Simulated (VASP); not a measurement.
Here is a VASP 6.6.1 calculation.

The input INCAR:

```
SYSTEM = H
PREC = Accurate
ENCUT = 400
EDIFF = 1E-6
ISMEAR = 0
SIGMA = 0.02
LREAL = .False.
LASPH = .True.
NELM = 120
ALGO = Normal
ISIF = 2
LWAVE = .False.
LCHARG = .True.
GGA = PE
IVDW = 13
LELF = .True.
LVHAR = .True.
NBANDS = 8
GGA_COMPAT = .False.
NELMDL = -8
```

The input KPOINTS:

```
regular mesh
0
Gamma
  1 1 1
  0 0 0
```

File POSCAR:

```
H
1.0
   10.0000000000      0.0000000000      0.0000000000
    0.0000000000     10.0000000000      0.0000000000
    0.0000000000      0.0000000000     10.0000000000
H
2
Direct
    0.5000000000      0.5000000000      0.4670000000
    0.5000000000      0.5000000000      0.5330000000
```

Potentials or basis: VASP PAW PBE potentials, release 64 (H).

Launch:

```sh
$ cat potpaw_PBE.64/H/POTCAR > POTCAR
$ mpirun -np 1 vasp_gam > vasp.out
```

Task: Estimate the gap between the frontier levels.

Result: 10.60 eV.

Task: Estimate the dispersion energy per atom.

Result: -0.001 eV.

Forces in eV/Å, atoms in the order of the input:
```
H    0.000  0.000 -4.221
H    0.000  0.000  4.221
```

The PBE+D4 single point behind this (2 atoms in its input) took 38 s of wall time on one MPI rank of AMD EPYC 7R43 (Zen 3). The host was shared with other jobs, which can slow a run.
